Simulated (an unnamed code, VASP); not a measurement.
## Two plane-wave programs on Pd

Contents of INCAR:

```
PREC     = Accurate       # precision mode
ENCUT    = 520            # plane-wave cutoff, eV
EDIFF    = 1E-6           # SCF threshold, eV
ISMEAR   = -1             # smearing method
SIGMA    = 0.1            # smearing width, eV
LREAL    = False          # projectors in reciprocal space
LASPH    = True           # aspherical terms in the spheres
NELM     = 60             # most SCF steps
ALGO     = Normal         # electronic algorithm
ISIF     = 2              # what is computed and relaxed
LWAVE    = False          # write WAVECAR
LCHARG   = True           # write CHGCAR
LELF     = True           # ELF
LVHAR    = True         
NBANDS   = 11             # bands
```

KPOINTS

```
regular mesh
0
Gamma
  14 14 14
```

File POSCAR:

```
Pd
1.0
    2.5394490273      0.0000000000      0.0000000000
    0.0000000000      2.5394490273      0.0000000000
    0.0000000000      0.0000000000      2.5394490273
Pd
1
Direct
    0.0000000000      0.0000000000      0.0000000000
```

Input for the unnamed code:

```yaml
crystal:
  lattice:
    - [2.5394490273, 0.0, 0.0]
    - [0.0, 2.5394490273, 0.0]
    - [0.0, 0.0, 2.5394490273]
  atoms:
    - { symbol: Pd, position: [0.0, 0.0, 0.0] }
hamiltonian:
  xc: lda
  pseudopotentials:
    kind: paw
    paw:
      Pd: "pseudopotentials/Pd.paw"
basis:
  ecutwfc: 420
  fft_grid_basis: typed
kpoints:
  mp_grid: { grid: [14, 14, 14], shift: [0, 0, 0] }
magnetization:
  spin_polarized: false
scf:
  occupations: { method: fermi_dirac, width: 0.1 }
  lower_state_search: "off"
output:
  stress: true
```

Alike in both runs: task single point; functional LDA; k mesh 14 × 14 × 14; occupations fermi-dirac, width 0.1 eV; no spin polarisation.

|  | VASP | unnamed code |
| --- | --- | --- |
| version | VASP 6.6.1 | unnamed code |
| potentials or method | VASP PAW LDA potentials, release 64 (Pd), cutoff 520 eV | plane waves (420 eV) with PAW, scalar-relativistic |
| valence electrons in the cell | 10 | 18 |

|  | VASP | unnamed code | unnamed code less VASP |
| --- | --- | --- | --- |
| pressure (GPa) | 0.2 | 0.1 | -0.03 |

LDA's correlation is that of Perdew and Zunger in VASP and of Perdew and Wang (1992) in the unnamed code. VASP's potentials hold 10 valence electrons a cell and the unnamed code's 18, so a difference there can come from the potentials and not from the codes.
